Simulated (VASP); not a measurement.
## Mg5Te2: single point with PBE

The system is Mg5Te2.

```xyz
7
Lattice="6.1903 0.0000 0.0000 0.0000 6.1903 0.0000 0.0000 0.0000 4.6689" Properties=species:S:1:pos:R:3 pbc="T T T"
Mg    4.6910    4.6910    0.0000
Mg    1.4993    1.4993    0.0000
Mg    1.4993    4.6910    0.0000
Mg    4.6910    1.4993    0.0000
Mg    3.0951    3.0951    2.3345
Te    3.0951    0.0000    2.3345
Te    0.0000    3.0951    2.3345
```

The cell was generated, and may not be a known phase.

```json
{
  "Program": "VASP 6.6.1",
  "Task": "single point",
  "Functional": "PBE",
  "Potentials or basis": "VASP PAW PBE potentials, release 64 (Mg, Te)",
  "Cutoff": "600 eV",
  "k mesh": "4 × 4 × 4",
  "Occupations": "gaussian, width 0.1 eV",
  "Spin": "no spin polarisation",
  "Dipole correction": "no",
  "Further INCAR settings": "ALGO = Normal; EDIFF = 1e-06; NBANDS = 20"
}
```

```yaml
Pressure: 0.4 GPa
Largest_force: 0.079 eV/Å
Band_gap_on_the_k_mesh: zero (bands 11 and 12 overlap by 2.98 eV)
```

Forces in eV/Å, atoms in the order of the input:
```
Mg  -0.056 -0.056  0.000
Mg   0.056  0.056  0.000
Mg   0.056 -0.056  0.000
Mg  -0.056  0.056  0.000
Mg   0.000  0.000  0.000
Te   0.000  0.000  0.000
Te   0.000  0.000  0.000
```

Stress tensor (GPa, compression positive):
```
0.66 0.00 0.00
0.00 0.66 0.00
0.00 0.00 0.01
```

Levels at points of the mesh, in eV from the Fermi level:
```
           k point  band 7  band 8  band 9  band 10  band 11  band 12  band 13  band 14  band 15  band 16
(0.00, 0.00, 0.00)   -2.84   -2.84   -2.65    -2.50     0.37     0.79     0.94     2.06     2.06     2.52
(0.50, 0.00, 0.00)   -3.21   -3.15   -1.55    -1.29    -0.15     0.24     1.71     2.39     2.58     2.64
(0.50, 0.50, 0.00)   -2.73   -2.15   -1.46    -1.46    -0.42     0.02     0.57     1.24     1.24     2.02
(0.00, 0.00, 0.50)   -2.34   -2.34   -1.58    -1.58    -1.54    -1.46     0.15     1.31     1.31     1.47
(0.50, 0.00, 0.50)   -3.32   -3.20   -2.16    -1.56    -0.80    -0.47     0.99     2.42     2.44     2.74
(0.50, 0.50, 0.50)   -3.68   -3.02   -2.39    -1.74     1.52     1.52     2.55     2.55     2.69     2.70
```

Wall time 50 s on 1 thread of Intel Xeon 8481C, on a shared host, peak memory 0.33 GiB.

Caveat: spin-orbit coupling is left out, which moves the levels of the heavy elements.
